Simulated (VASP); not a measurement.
Here is a VASP 6.6.1 calculation.

The input INCAR:

```
ALGO = Normal ; EDIFF = 1E-7
ENCUT = 520 ; GGA = PS
ISIF = 2 ; ISMEAR = 0
ISPIN = 2 ; LASPH = T
LCHARG = T ; LELF = T
LMAXMIX = 4 ; LORBIT = 11
LREAL = F ; LVHAR = T
LWAVE = F ; MAGMOM = 0.1 0.22 0.22 0.22
NBANDS = 32 ; NELM = 150
NUPDOWN = 0.76 ; PREC = Accurate
SIGMA = 0.15
```

Contents of KPOINTS:

```
k-points
0
Gamma
  12 12 12
```

File POSCAR:

```
TiCo3
1.0
    3.7360489029      0.0000000000      0.0000000000
    0.0000000000      3.7360489029      0.0000000000
    0.0000000000      0.0000000000      3.7360489029
Ti Co
1 3
Direct
    0.0000000000      0.0000000000      0.0000000000
    0.0000000000      0.5000000000      0.5000000000
    0.5000000000      0.0000000000      0.5000000000
    0.5000000000      0.5000000000      0.0000000000
```

Potentials or basis: VASP PAW PBE potentials, release 64 (Ti_sv, Co).

The run is started by

```sh
$ cat potpaw_PBE.64/Ti_sv/POTCAR potpaw_PBE.64/Co/POTCAR > POTCAR
$ mpirun -np 1 vasp_std > vasp.out
```

Estimate the pressure.

-28.0 GPa.

Caveat: the cell stands under tension; the PAW data sets were made with another functional, which shifts forces and pressure a little; the total moment is fixed, so each spin has its own Fermi level and the state may be an excited one.

Cost: the PBEsol single point behind this (4 atoms in its input) took 2.7 min on one MPI rank of AMD EPYC 9R45 (Zen 5). The host was shared with other jobs, which can slow a run.
